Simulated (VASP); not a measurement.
# MoSeS in VASP: relaxation of the atoms with PBE+D3(BJ)

Aim: the relaxation of the atoms of MoSeS with PBE+D3(BJ).

Everything below comes from runs of VASP 6.6.1. Logs are shortened: lines on timing, memory, paths and dates and some standing lists are left out, and cuts for length are marked.

## (1) The cell of the first run

The cell holds a slab with vacuum, 3 atoms: a = 3.217 Å, b = 3.217 Å, c = 20.243 Å, α = 90.00°, β = 90.00°, γ = 120.00°.

## (2) Relaxation of the atoms, PBE+D3(BJ)

Input file INCAR:

```
PREC = Accurate
ENCUT = 450
EDIFF = 1E-7
ISMEAR = 0
SIGMA = 0.05
LREAL = F
LASPH = T
NELM = 120
ALGO = Normal
ISIF = 2
LWAVE = F
LCHARG = F
LDIPOL = T
IDIPOL = 3
DIPOL = 0.5 0.5 0.501
GGA = PE
IVDW = 12
IBRION = 2
NSW = 60
EDIFFG = -0.04
GGA_COMPAT = F
NELMIN = 4
NELMDL = -8
```

Input file KPOINTS:

```
Automatic mesh
0
Gamma
  9 9 1
```

Input file POSCAR:

```
MoSeS
1.0
    3.2171479347      0.0000000000      0.0000000000
   -1.6085739673      2.7861318392      0.0000000000
    0.0000000000      0.0000000000     20.2428687505
Mo S Se
1 1 1
Direct
    0.0000000000      0.0000000000      0.5043436828
    0.3333333333      0.6666666667      0.5800990411
    0.3333333333      0.6666666667      0.4199009589
```

Potentials or basis: VASP PAW PBE potentials, release 64 (Mo_sv, S, Se).

The run is started by

```
> cat potpaw_PBE.64/Mo_sv/POTCAR potpaw_PBE.64/S/POTCAR potpaw_PBE.64/Se/POTCAR > POTCAR
> mpirun -np 1 vasp_std > vasp.out
```

OUTCAR:

```text
PREC = Accurate
   ENCUT = 450
   EDIFF = 1E-7
   ISMEAR = 0
   LREAL = F
   LASPH = T
   NELM = 120
   ISIF = 2
   GGA = PE
   IVDW = 12
   IBRION = 2
   NSW = 60
   EDIFFG = -0.04
   NELMIN = 4
   NELMDL = -8
 IVDW          = 12

 ion  position               nearest neighbor table
   1  0.000  0.000  0.504-   2 2.41   2 2.41   2 2.41   3 2.52   3 2.52   3 2.52
   2  0.333  0.667  0.580-   1 2.41   1 2.41   1 2.41
   3  0.333  0.667  0.420-   1 2.52   1 2.52   1 2.52

  LATTYP: Found a hexagonal cell.
 ALAT       =     3.2171479347
 C/A-ratio  =     6.2921784019

  Lattice vectors:

 A1 = (   3.2171479347,   0.0000000000,   0.0000000000)
 A2 = (  -1.6085739673,   2.7861318392,   0.0000000000)
 A3 = (   0.0000000000,   0.0000000000,  20.2428687505)

Analysis of symmetry for initial positions (statically):
=====================================================================
 Subroutine PRICEL returns:
 Original cell was already a primitive cell.

 Routine SETGRP: Setting up the symmetry group for a
 hexagonal supercell.

 Subroutine GETGRP returns: Found  6 space group operations
 (whereof  6 operations were pure point group operations)
 out of a pool of 24 trial point group operations.

The static configuration has the point symmetry C_3v.

Analysis of symmetry for dynamics (positions and initial velocities):
=====================================================================
 Subroutine PRICEL returns:
 Original cell was already a primitive cell.

 Routine SETGRP: Setting up the symmetry group for a
 hexagonal supercell.

 Subroutine GETGRP returns: Found  6 space group operations
 (whereof  6 operations were pure point group operations)
 out of a pool of 24 trial point group operations.

The dynamic configuration has the point symmetry C_3v.

 Subroutine INISYM returns: Found  6 space group operations
 (whereof  6 operations are pure point group operations),
 and found     1 'primitive' translations

----------------------------------------------------------------------------------------

                                     Primitive cell

  volume of cell :     181.4449

  direct lattice vectors                    reciprocal lattice vectors
     3.217147935  0.000000000  0.000000000     0.310834323  0.179460280  0.000000000
    -1.608573967  2.786131839  0.000000000     0.000000000  0.358920560  0.000000000
     0.000000000  0.000000000 20.242868751     0.000000000  0.000000000  0.049400113

  length of vectors
     3.217147935  3.217147935 20.242868751     0.358920560  0.358920560  0.049400113

  position of ions in fractional coordinates (direct lattice)
     0.000000000  0.000000000  0.504343683
     0.333333333  0.666666667  0.580099041
     0.333333333  0.666666667  0.419900959

  ion indices of the primitive-cell ions
   primitive index   ion index
                 1           1
                 2           2
                 3           3

----------------------------------------------------------------------------------------

 KPOINTS: Automatic mesh

Automatic generation of k-mesh.
 Grid dimensions read from file:
 generate k-points for:    9    9    1

 Generating k-lattice:

  Cartesian coordinates                     Fractional coordinates (reciprocal lattice)
     0.034537147  0.019940031  0.000000000     0.111111111  0.000000000  0.000000000
     0.000000000  0.039880062  0.000000000     0.000000000  0.111111111  0.000000000
     0.000000000  0.000000000  0.049400113     0.000000000  0.000000000  1.000000000

  Length of vectors
     0.039880062  0.039880062  0.049400113

  Shift w.r.t. Gamma in fractional coordinates (k-lattice)
     0.000000000  0.000000000  0.000000000

 Subroutine IBZKPT returns following result:
 ===========================================

 Found     12 irreducible k-points:

 Following reciprocal coordinates:
            Coordinates               Weight
  0.000000  0.000000  0.000000      1.000000
  0.111111  0.000000  0.000000      6.000000
  0.222222  0.000000  0.000000      6.000000
  0.333333  0.000000  0.000000      6.000000
  0.444444  0.000000  0.000000      6.000000
  0.111111  0.111111  0.000000      6.000000
  0.222222  0.111111  0.000000     12.000000
  0.333333  0.111111  0.000000     12.000000
  0.444444  0.111111  0.000000      6.000000
  0.222222  0.222222  0.000000      6.000000
  0.333333  0.222222  0.000000     12.000000
  0.333333  0.333333  0.000000      2.000000
   k-points           NKPTS =     12   k-points in BZ     NKDIM =     12   number of bands    NBANDS=     17
   number of dos      NEDOS =    301   number of ions     NIONS =      3
   total plane-waves  NPLWV =  80640
   dimension x,y,z NGX =    24 NGY =   24 NGZ =  140
   dimension x,y,z NGXF=    48 NGYF=   48 NGZF=  280
   ions per type =               1   1   1
   NGX,Y,Z   is equivalent  to a cutoff of  12.40, 12.40, 11.50 a.u.
   NGXF,Y,Z  is equivalent  to a cutoff of  24.80, 24.80, 23.00 a.u.
 SYSTEM =  unknown system
   PREC   = accura    normal or accurate (medium, high low for compatibility)
   ISTART =      0    job   : 0-new  1-cont  2-samecut
   ICHARG =      2    charge: 1-file 2-atom 10-const
   ISPIN  =      1    spin polarized calculation?
   LNONCOLLINEAR =      F non collinear calculations
   LSORBIT =      F    spin-orbit coupling
   LASPH  =      T    aspherical Exc in radial PAW
   ENCUT  =  450.0 eV  33.07 Ry    5.75 a.u.   5.56  5.56 35.01*2*pi/ulx,y,z
   NELM   =    120;   NELMIN=  4; NELMDL= -8     # of ELM steps
   EDIFF  = 0.1E-06   stopping-criterion for ELM
   LREAL  =      F    real-space projection
   EDIFFG = -.4E-01   stopping-criterion for IOM
   NSW    =     60    number of steps for IOM
   IBRION =      2    ionic relax: 0-MD 1-quasi-New 2-CG
   NFREE  =      1    steps in history (QN), initial steepest desc. (CG)
   ISIF   =      2    stress and relaxation
   ISYM   =      2    0-nonsym 1-usesym 2-fastsym
   POTIM  = 0.5000    time-step for ionic-motion
   TEBEG  =    0.0;   TEEND  =   0.0 temperature during run
   PSTRESS=    0.0 pullay stress
   NELECT =      26.0000    total number of electrons
   NUPDOWN=      -1.0000    fix difference up-down
   EMIN   =  10.00;   EMAX   =-10.00  energy-range for DOS
   EFERMI =   0.00;   METHOD = LEGACY
   ISMEAR =     0;   SIGMA  =   0.05  broadening in eV -4-tet -1-fermi 0-gaus
   EFERMI_NEDOS =   21; number of points for ismear=-14 and -15
   IALGO  =     38    algorithm
   IMIX   =      4    mixing-type and parameters
     AMIX     =   0.40;   BMIX     =  1.00
     AMIX_MAG =   1.60;   BMIX_MAG =  1.00
  volume/ion in A,a.u.               =      60.48       408.15
  Fermi-wavevector in a.u.,A,eV,Ry     =   0.856678  1.618887  9.985281  0.733897
  Thomas-Fermi vector in A             =   1.973616
   LORBIT       =      0    0 simple, 1 ext, 2 COOP (PROOUT), +10 PAW based schemes
   GGA     = PE    functional components
   LHFCALC =     F    Hartree Fock is set to
   AEXX    =    0.0000 exact exchange contribution
   IVDW    =    12    specifies the selected vdW correction
   LEPSILON=     F    determine dielectric tensor
   LRPA    =     F    only Hartree local field effects (RPA)
 conjugate gradient relaxation of ions
 non-spin polarized calculation
 Gauss-broadening in eV      SIGMA  =   0.05
  energy-cutoff  :      450.00
  volume of cell :      181.44
 maximum number of plane-waves:      3989
 NGX is ok and might be reduce to    24
   NGX = 11   NGY = 11   NGZ = 71

--------------------------------------- Ionic step        1  -------------------------------------------

 number of electron      26.0000000 magnetization

 Free energy of the ion-electron system (eV)
  ---------------------------------------------------
  ext. energy  EPLUGINS =         0.00000000
  ---------------------------------------------------
  free energy    TOTEN  =       -20.88144482 eV

  energy without entropy =      -20.88144482  energy(sigma->0) =      -20.88144482

------------------------ aborting loop because EDIFF is reached ----------------------------------------

 Edisp (eV)   -1.00158

 E8    (eV) :    -0.4471

  FORCE on cell =-STRESS in cart. coord.  units (eV):
  Direction    XX          YY          ZZ          XY          YZ          ZX
  --------------------------------------------------------------------------------------
  -------------------------------------------------------------------------------------
  Total       0.00192     0.00192     0.00653     0.00000     0.00000    -0.00000
  in kB       0.01697     0.01697     0.05766     0.00000     0.00000    -0.00000
  external pressure =        0.03 kB  Pullay stress =        0.00 kB
[... 63 lines left out ...]
  energy  without entropy=      -21.8830342850  energy(sigma->0) =      -21.88303428

--------------------------------------- Ionic step        3  -------------------------------------------

 number of electron      26.0000000 magnetization

 dipolmoment           0.000000      0.000000      0.036568 electrons x Angstroem

 Free energy of the ion-electron system (eV)
  ---------------------------------------------------
  ext. energy  EPLUGINS =         0.00000000
  ---------------------------------------------------
  free energy    TOTEN  =       -20.88158112 eV

  energy without entropy =      -20.88158112  energy(sigma->0) =      -20.88158112

 E-fermi :  -1.4616     XC(G=0):  -3.8815

 val. band max:       -1.8325938307   @ k =   0.3333   0.3333   0.0000
 cond. band min:      -0.1587265875   @ k =   0.3333   0.3333   0.0000
 fundamental gap:      1.6738672432
 Fermi energy:        -1.4615771399

 k-point     1 :       0.0000    0.0000    0.0000
  band No.  band energies     occupation
      1     -62.6279      2.00000
      2     -36.7948      2.00000
      3     -36.5758      2.00000
      4     -36.5758      2.00000
      5     -16.1242      2.00000
      6     -14.8194      2.00000
[... 9 lines left out ...]
     16       1.3914      0.00000
     17       1.3914      0.00000
[... 205 lines left out ...]
      3     -36.7876      2.00000
      4     -36.7178      2.00000
      5     -13.9385      2.00000
      6     -13.7281      2.00000
[... 9 lines left out ...]
     16       1.5577      0.00000
     17       2.9221      0.00000

------------------------ aborting loop because EDIFF is reached ----------------------------------------

 vacuum level on the upper side and lower side of the slab       (xc-potential included)         0.340        -0.401

 Edisp (eV)   -1.00148

 E8    (eV) :    -0.4470

  FORCE on cell =-STRESS in cart. coord.  units (eV):
  Direction    XX          YY          ZZ          XY          YZ          ZX
  --------------------------------------------------------------------------------------
  -------------------------------------------------------------------------------------
  Total      -0.00578    -0.00578    -0.01644    -0.00000     0.00000    -0.00000
  in kB      -0.05107    -0.05107    -0.14515    -0.00000     0.00000    -0.00000
  external pressure =       -0.08 kB  Pullay stress =        0.00 kB
[... 18 lines left out ...]
  FREE ENERGIE OF THE ION-ELECTRON SYSTEM (eV)
  ---------------------------------------------------
  free  energy   TOTEN  =       -21.8830654698 eV

  energy  without entropy=      -21.8830654698  energy(sigma->0) =      -21.88306547

 reached required accuracy - stopping structural energy minimisation

 vacuum level on the upper side and lower side of the slab         4.101         3.346
```

It took 2.8 min on 1 thread of Oxide Virtual Turin-like, shared host; peak memory 0.26 GiB.

Results:

```yaml
Free_energy: -21.8831 eV
Energy_gained_by_relaxing: 0.0 meV/atom
Ionic_steps: 3
Largest_force_after_relaxing: 0.011 eV/Å
Band_gap_on_the_k_mesh: 1.67 eV
Dispersion_energy_per_atom: -0.334 eV
```

Forces in eV/Å, atoms in the order of the input:
```
Mo   0.000  0.000 -0.003
S    0.000  0.000  0.011
Se   0.000  0.000 -0.008
```

Final structure:
```
CELL_PARAMETERS angstrom
3.21715 0.00000 0.00000
-1.60857 2.78613 0.00000
0.00000 0.00000 20.24287
ATOMIC_POSITIONS crystal
Mo 0.00000 0.00000 0.50440
S 0.33333 0.66667 0.58009
Se 0.33333 0.66667 0.41986
```

Levels at points of the mesh, in eV from the valence-band top:
| k point | band 9 | band 10 | band 11 | band 12 | band 13 | band 14 | band 15 | band 16 | band 17 |
| --- | --- | --- | --- | --- | --- | --- | --- | --- | --- |
| (0.00, 0.00, 0.00) | -2.42 | -2.00 | -1.14 | -1.14 | -0.09 | 2.89 | 2.89 | 3.22 | 3.22 |
